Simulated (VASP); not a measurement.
Runs of VASP 6.6.1 on MgS. The structure is that of space group Fm-3m (No. 225), or close to it. The cells are those of the table. 

```csv
level,potentials or basis,cell,k mesh,cutoff (eV),gap on the mesh (eV),pressure (GPa)
r2SCAN,"VASP PAW PBE potentials, release 64 (Mg, S)","a = 3.565 Å, angles 60.0°, 2 atoms",8 × 8 × 8,660,3.63,8.6
LDA,"VASP PAW LDA potentials, release 64 (Mg, S)","a = 3.855 Å, angles 60.0°, 2 atoms",8 × 8 × 8,600,2.25,-10.9
PBE,"VASP PAW PBE potentials, release 64 (Mg, S)","a = 3.818, b = 3.891, c = 3.891 Å, angles 60.0, 59.4, 59.4°, 2 atoms",8 × 8 × 8,600,(b),-7.3
PBE,"VASP PAW PBE potentials, release 64 (Mg, S)","a = 3.634 Å, angles 60.0°, 2 atoms",8 × 8 × 8,600,2.85,(a)
PBE,"VASP PAW PBE potentials, release 64 (Mg, S)","a = 3.595 Å, angles 60.0°, 2 atoms","8 × 8 × 8, shifted",600,3.13,7.1
```

Alike in all rows: task single point; no spin polarisation; smearing gaussian 0.02 eV.

Problem. Estimate the missing entries.

Solution. (a) 4.0; (b) 2.31.

Caveats: the cell stands under pressure (at least some runs); the cell stands under tension (at least some runs); the PAW data sets were made with another functional, which shifts forces and pressure a little (at least some runs); a shifted mesh leaves out Γ, where band edges can lie (at least some runs).

A k mesh can miss the band edges.

Wall-clock times with 2 atoms in the input: LDA single point, 28 s; PBE single point (3 runs), 33 s to 14 min each; r2SCAN single point, 2.4 min. They ran on one MPI rank of AMD EPYC 7571. Launch command: `mpirun -np 1 vasp_std > vasp.out`. This isn't a like-for-like benchmark. The hosts were shared with other jobs, which can slow a run.
